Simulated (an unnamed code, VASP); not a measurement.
Two plane-wave programs on GaSb

File INCAR:

```
SYSTEM = GaSb
PREC = Accurate ; ENCUT = 500
EDIFF = 1E-6 ; ISMEAR = 0
SIGMA = 0.05 ; LREAL = .False.
LASPH = .True. ; NELM = 120
ALGO = Normal ; ISIF = 2
LWAVE = .False. ; LCHARG = .False.
GGA = PE ; IVDW = 12
NBANDS = 21 ; GGA_COMPAT = .False.
```

The input KPOINTS:

```
regular mesh
0
Gamma
  6 6 6
  0 0 0
```

The input POSCAR:

```
GaSb
1.0
    0.0000000000      3.0590005565      3.0590005565
    3.0590005565      0.0000000000      3.0590005565
    3.0590005565      3.0590005565      0.0000000000
Ga Sb
1 1
Direct
    0.0000000000      0.0000000000      0.0000000000
    0.7500000000      0.7500000000      0.7500000000
```

Input for the unnamed code:

```yaml
crystal:
  lattice:
    - [0.0, 3.0590005565, 3.0590005565]
    - [3.0590005565, 0.0, 3.0590005565]
    - [3.0590005565, 3.0590005565, 0.0]
  atoms:
    - { symbol: Ga, position: [0.0, 0.0, 0.0] }
    - { symbol: Sb, position: [0.75, 0.75, 0.75] }
basis:
  ecutwfc: 420
  ecutrho_ratio: 4
kpoints:
  mp_grid: { grid: [6, 6, 6] }
hamiltonian:
  xc: pbe
  dispersion: d3bj
scf:
  occupations: { method: gaussian, width: 0.05 }
output:
  forces: true
  stress: true
  eigenvalues: true
```

Alike in both runs: task single point; functional PBE; dispersion D3(BJ); k mesh 6 × 6 × 6; occupations gaussian, width 0.05 eV; no spin polarisation.

|  | VASP | unnamed code |
| --- | --- | --- |
| version | VASP 6.6.1 | unnamed code |
| potentials or method | VASP PAW PBE potentials, release 64 (Ga_d, Sb_d_GW) | scalar-relativistic, plane waves, PAW |
| plane-wave cutoff (eV) | 500 | 420 |
| valence electrons in the cell | 28 | 28 |

|  | VASP | unnamed code | unnamed code less VASP |
| --- | --- | --- | --- |
| pressure (GPa) | 0.3 | 0.3 | 0.00 |

Neither program's run includes spin-orbit coupling.

Time and hardware:

- unnamed code: 0.6 s of wall time on 4 threads of an Arm Neoverse V1, started by `dft run input.yaml --threads 4 --pin off --max-ram 8192MiB --backend cpu --events-out ev --progress --plain --runs-dir out`.

Each run was timed once on a shared host, so it is rough. A time includes anything else that the run computed. The unnamed code was a development build.
